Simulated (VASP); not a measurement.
Write the native input for VASP 6.6.1 that does the following.

```yaml
Task: single point
Functional: PBE
Potentials_or_basis: VASP PAW PBE potentials, release 64 (Al, Co)
Cutoff: 520 eV
k_mesh: 22 × 22 × 22
Occupations: gaussian, width 0.15 eV
Spin: no spin polarisation
Dipole_correction: no
Further_INCAR_settings: ALGO = Fast; EDIFF = 1e-07; NBANDS = 13
```

The structure of AlCo lies in POSCAR:

```
AlCo
1.0
    2.7663453371      0.0000000000      0.0000000000
    0.0000000000      2.7663453371      0.0000000000
    0.0000000000      0.0000000000      2.8519024094
Al Co
1 1
Direct
    0.0000000000      0.0000000000      0.0000000000
    0.5000000000      0.5000000000      0.5000000000
```

This cell differs from its parent crystal: strain -0.0300 x Voigt [1, 1, 0, 0, 0, 0].

These files were run (other wordings do the same):

INCAR

```
PREC = Accurate
ENCUT = 520
EDIFF = 1E-7
ISMEAR = 0
SIGMA = 0.15
LREAL = False
LASPH = True
NELM = 60
ALGO = Fast
ISIF = 2
LWAVE = False
LCHARG = False
GGA = PE
NBANDS = 13
```

KPOINTS

```
Automatic mesh
0
Gamma
  22 22 22
```

Potentials or basis: VASP PAW PBE potentials, release 64 (Al, Co).

Launch:

```sh
$ cat potpaw_PBE.64/Al/POTCAR potpaw_PBE.64/Co/POTCAR > POTCAR
$ mpirun -np 1 vasp_std > vasp.out
```

Results of the run:

| Item | Value |
| --- | --- |
| Pressure | 12.2 GPa |
| Band gap on the k mesh | zero (bands 6 and 7 overlap by 2.60 eV) |

Caveat: the cell differs from its parent crystal (strain -0.0300 x Voigt [1, 1, 0, 0, 0, 0]); the cell stands under pressure; the run has no spin polarisation.

It took 3.8 min on 1 thread of AMD EPYC 7R13 Processor (Zen 3), with other jobs on the host, peak memory 0.35 GiB.
